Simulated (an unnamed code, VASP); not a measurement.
Two plane-wave programs on Ga27As26

```
CELL_PARAMETERS angstrom
0.00000 8.48055 8.48055
8.48055 0.00000 8.48055
8.48055 8.48055 0.00000
ATOMIC_POSITIONS crystal
Ga 0.00079 0.00139 0.00059
Ga 0.99886 0.99957 0.33618
Ga 0.99847 0.99856 0.66852
Ga 0.00153 0.32785 0.00196
Ga 0.99868 0.33468 0.33408
Ga 0.99890 0.33444 0.66602
Ga 0.99856 0.66797 0.99876
Ga 0.99863 0.66636 0.33408
Ga 0.99859 0.66763 0.66852
Ga 0.33189 0.00058 0.00043
Ga 0.33458 0.99858 0.33420
Ga 0.33432 0.99882 0.66604
Ga 0.33379 0.33446 0.99890
Ga 0.33330 0.33346 0.33322
Ga 0.33383 0.33442 0.66614
Ga 0.33391 0.66625 0.99879
Ga 0.33431 0.66628 0.33424
Ga 0.33407 0.66640 0.66657
Ga 0.66810 0.99857 0.99867
Ga 0.66618 0.99858 0.33412
Ga 0.66774 0.99858 0.66852
Ga 0.66579 0.33440 0.99900
Ga 0.66584 0.33481 0.33401
Ga 0.66621 0.33433 0.66654
Ga 0.66822 0.66791 0.99869
Ga 0.66633 0.66637 0.33434
Ga 0.66629 0.66631 0.66662
As 0.08401 0.08409 0.41521
As 0.08380 0.08389 0.75107
As 0.08342 0.41443 0.08375
As 0.08333 0.41695 0.41655
As 0.08345 0.41443 0.75188
As 0.08354 0.75154 0.08371
As 0.08380 0.75074 0.41507
As 0.08394 0.74973 0.74995
As 0.41468 0.08389 0.08381
As 0.41675 0.08344 0.41658
As 0.41470 0.08388 0.75105
As 0.41640 0.41686 0.08329
As 0.41645 0.41686 0.41667
As 0.41676 0.41699 0.74979
As 0.41464 0.75105 0.08381
As 0.41696 0.74968 0.41713
As 0.41689 0.74979 0.74975
As 0.75108 0.08390 0.08373
As 0.75031 0.08413 0.41507
As 0.74966 0.08413 0.74990
As 0.75130 0.41457 0.08373
As 0.74962 0.41700 0.41709
As 0.74972 0.41692 0.74986
As 0.74969 0.74974 0.08422
As 0.74963 0.74965 0.41716
As 0.74971 0.74975 0.74991
```

Alike in both runs: task single point; functional PBE; k mesh 1 × 1 × 1; occupations gaussian, width 0.05 eV; collinear spin.

|  | VASP | unnamed code |
| --- | --- | --- |
| version | VASP 6.6.1 | unnamed code |
| potentials or method | VASP PAW PBE potentials, release 64 (Ga_d, As) | scalar-relativistic, plane waves, PAW |
| plane-wave cutoff (eV) | 520 | 420 |
| valence electrons in the cell | 481 | 741 |

|  | VASP | unnamed code | unnamed code less VASP |
| --- | --- | --- | --- |
| rms of the force components (eV/Å) | 0.008 | 0.006 | -0.0013 |

Atom by atom the forces differ by 0.005 eV/Å (rms over components). VASP's potentials hold 481 valence electrons a cell and the unnamed code's 741, so a difference there can come from the potentials and not from the codes. The unnamed code's warnings: stability check not made.

Run times:

- unnamed code: 37 s of wall time on 8 threads of an Arm Neoverse V1, started by `dft run input.yaml --threads 8 --pin off --max-ram 16384MiB --backend cpu --events-out ev --progress --plain --runs-dir out`.

Each run was timed once on a host shared with other jobs, which can slow it. A time includes anything else that the run computed. The unnamed code was a development build. These times show the scale of the cost.
